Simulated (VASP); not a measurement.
Set up this calculation in VASP 6.6.1, as the native input.

```
Task                   : single point
Functional             : LDA
Potentials or basis    : VASP PAW LDA potentials, release 64 (Mg, O)
Cutoff                 : 520 eV
k mesh                 : 1 × 1 × 1, shifted
Occupations            : fermi-dirac, width 0.01 eV
Spin                   : no spin polarisation
Dipole correction      : no
Further INCAR settings : LREAL = Auto; ALGO = Normal; EDIFF = 1e-06; NBANDS = 82
```

The structure of Mg16O15 (a cell with a defect) lies in POSCAR:

```
Mg16O15
1.0
   -4.2543812300      4.2543812300      4.2543812300
    4.2543812300     -4.2543812300      4.2543812300
    4.2543812300      4.2543812300     -4.2543812300
Mg O
16 15
Direct
    0.0000258600      0.0003546900      0.0001591800
    0.0000885500      0.2503973300      0.7501849500
    0.0000913100      0.5004220400      0.5001787100
    0.0000716100      0.7503605300      0.2501051000
    0.2501248900      0.0004313800      0.7502605700
    0.2490384400      0.2493307500      0.5001697000
    0.2489728000      0.5002989600      0.2490828400
    0.2500620500      0.7503566300      0.0001880000
    0.5000921000      0.0003722000      0.5002474300
    0.5000567000      0.2493552100      0.2491743400
    0.5001365400      0.5003904300      0.0002381900
    0.5001005100      0.7514790100      0.7512902200
    0.7501049600      0.0004274600      0.2502299500
    0.7500710900      0.2503398900      0.0002076900
    0.7510846700      0.5003116400      0.7511384700
    0.7511979000      0.7514886300      0.5001719300
    0.0000452000      0.0003452800      0.5001591500
   -0.0016723400      0.2494740900      0.2493037300
   -0.0000249800      0.5002279100      0.0000900500
    0.0016221000      0.7511481200      0.7509399700
    0.2491644900     -0.0013518500      0.2492788400
    0.2492277200      0.2495485000     -0.0014231800
    0.2492174400      0.5003541500      0.7509790400
    0.2492379800      0.7511615100      0.5001659900
    0.5000178000      0.0003464200      0.0001959500
    0.5000848000      0.2495323300      0.7510628100
    0.5000645200      0.7511401500      0.2493733300
    0.7508211900      0.0019120000      0.7509604500
    0.7508740600      0.2495198900      0.5001873200
    0.7508669700      0.5003772800      0.2493451400
    0.7507955600      0.7511374700      0.0017798100
```

The input as run:

INCAR

```
PREC = Accurate ; ENCUT = 520
EDIFF = 1E-6 ; ISMEAR = -1
SIGMA = 0.01 ; LREAL = Auto
LASPH = T ; NELM = 120
ALGO = Normal ; ISIF = 2
LWAVE = F ; LCHARG = T
GGA = CA ; LELF = T
LVHAR = T ; NBANDS = 82
GGA_COMPAT = F
```

KPOINTS

```
Automatic mesh
0
Gamma
  1 1 1
  0.25 0.25 0.25
```

Potentials or basis: VASP PAW LDA potentials, release 64 (Mg, O).

The run is started by

```console
$ cat potpaw_LDA.64/Mg/POTCAR potpaw_LDA.64/O/POTCAR > POTCAR
$ mpirun -np 1 vasp_std > vasp.out
```

Results of the run:

```
Pressure               : -10.4 GPa
Largest force          : 0.199 eV/Å
Band gap on the k mesh : 3.59 eV
```

Caveat: the k points lie up to 1.04 Å⁻¹ apart.

Wall time 70 s on 1 thread of Intel(R) Xeon(R) Processor (Emerald Rapids), with other jobs on the host, peak memory 0.32 GiB.
